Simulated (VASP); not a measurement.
Sn9O16 (a cell with a defect), 25 atoms in the cell. The cell holds a defect, 25 atoms: a = 6.827 Å, b = 6.827 Å, c = 8.077 Å, α = 115.00°, β = 115.00°, γ = 90.00°.  This cell differs from its parent crystal: with an interstitial atom, then relaxed in part.

| Property | Result |
| --- | --- |
| Program | VASP 6.6.1 |
| Task | single point |
| Functional | PBE |
| Potentials or basis | VASP PAW PBE potentials, release 64 (Sn_d, O) |
| Cutoff | 520 eV |
| k mesh | 3 × 3 × 3 |
| Occupations | gaussian, width 0.01 eV |
| Spin | no spin polarisation |
| Dipole correction | no |
| Charge | 2 |
| Further INCAR settings | LREAL = Auto; ALGO = Normal; EDIFF = 1e-07; NBANDS = 129; NELECT = 220.0 |

Potentials or basis: VASP PAW PBE potentials, release 64 (Sn_d, O).

Run with:

```console
$ cat potpaw_PBE.64/Sn_d/POTCAR potpaw_PBE.64/O/POTCAR > POTCAR
$ mpirun -np 4 vasp_std > vasp.out
```

Hardware: 4 MPI ranks on Intel(R) Xeon(R) Platinum 8259CL CPU @ 2.50GHz (Skylake/Cascade Lake) (shared host).

Question: Estimate the wall time of this run.

Answer: It took 11 min on 4 MPI ranks on Intel(R) Xeon(R) Platinum 8259CL CPU @ 2.50GHz (Skylake/Cascade Lake), with other jobs on the host, peak memory 0.63 GiB a rank. Counts: scf iterations 19, k points 14.
